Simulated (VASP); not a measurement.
Set up this calculation in VASP 6.6.1, as the native input.

```
Task                   : single point
Functional             : r2SCAN
Potentials or basis    : VASP PAW PBE potentials, release 64 (Rb_sv)
Cutoff                 : 520 eV
k mesh                 : 5 × 5 × 5
Occupations            : methfessel-paxton, width 0.1 eV
Spin                   : no spin polarisation
Dipole correction      : no
Further INCAR settings : ALGO = Normal; EDIFF = 1e-06; NBANDS = 16
```

The system is Rb.

```
Rb
1.0
     0.00000    2.94164    2.94164
     2.94164    0.00000    2.94164
     2.94164    2.94164    0.00000
Rb
2
Direct
  0.00000 0.00000 0.00000
  0.25000 0.25000 0.25000
```

This isn't the form of Rb at room conditions, which is bcc.

The input as run:

POSCAR

```
Rb
1.0
    0.0000000000      2.9416445589      2.9416445589
    2.9416445589      0.0000000000      2.9416445589
    2.9416445589      2.9416445589      0.0000000000
Rb
2
Direct
    0.0000000000      0.0000000000      0.0000000000
    0.2500000000      0.2500000000      0.2500000000
```

INCAR.step1

```
SYSTEM = Rb
PREC = Accurate
ENCUT = 520
ISMEAR = 1
SIGMA = 0.1
LREAL = .False.
LASPH = .True.
NELM = 80
NBANDS = 16
GGA = PE
ALGO = Normal
EDIFF = 1E-4
LWAVE = .True.
LCHARG = .False.
```

INCAR.step2

```
SYSTEM = Rb
PREC = Accurate
ENCUT = 520
EDIFF = 1E-6
ISMEAR = 1
SIGMA = 0.1
LREAL = .False.
LASPH = .True.
NELM = 80
ALGO = Normal
ISIF = 2
LWAVE = .False.
LCHARG = .False.
METAGGA = R2SCAN
LMIXTAU = .True.
NBANDS = 16
ISTART = 1
```

KPOINTS

```
regular mesh
0
Gamma
  5 5 5
  0 0 0
```

Potentials or basis: VASP PAW PBE potentials, release 64 (Rb_sv).

Launch:

```sh
$ cat potpaw_PBE.64/Rb_sv/POTCAR > POTCAR
$ cp INCAR.step1 INCAR
$ mpirun -np 1 vasp_std > vasp.out
$ cp INCAR.step2 INCAR
$ mpirun -np 1 vasp_std > vasp.out
```

It gave:

- Pressure: 46.3 GPa
- Band gap on the k mesh: zero (bands 9 and 10 overlap by 0.23 eV)

Caveat: the k points lie up to 0.37 Å⁻¹ apart; the PAW data sets were made with another functional, which shifts forces and pressure a little.

Wall time 56 s on 1 thread of AMD EPYC 7R43 64-Core Processor (Zen 3), with other jobs on the host, peak memory 0.15 GiB.
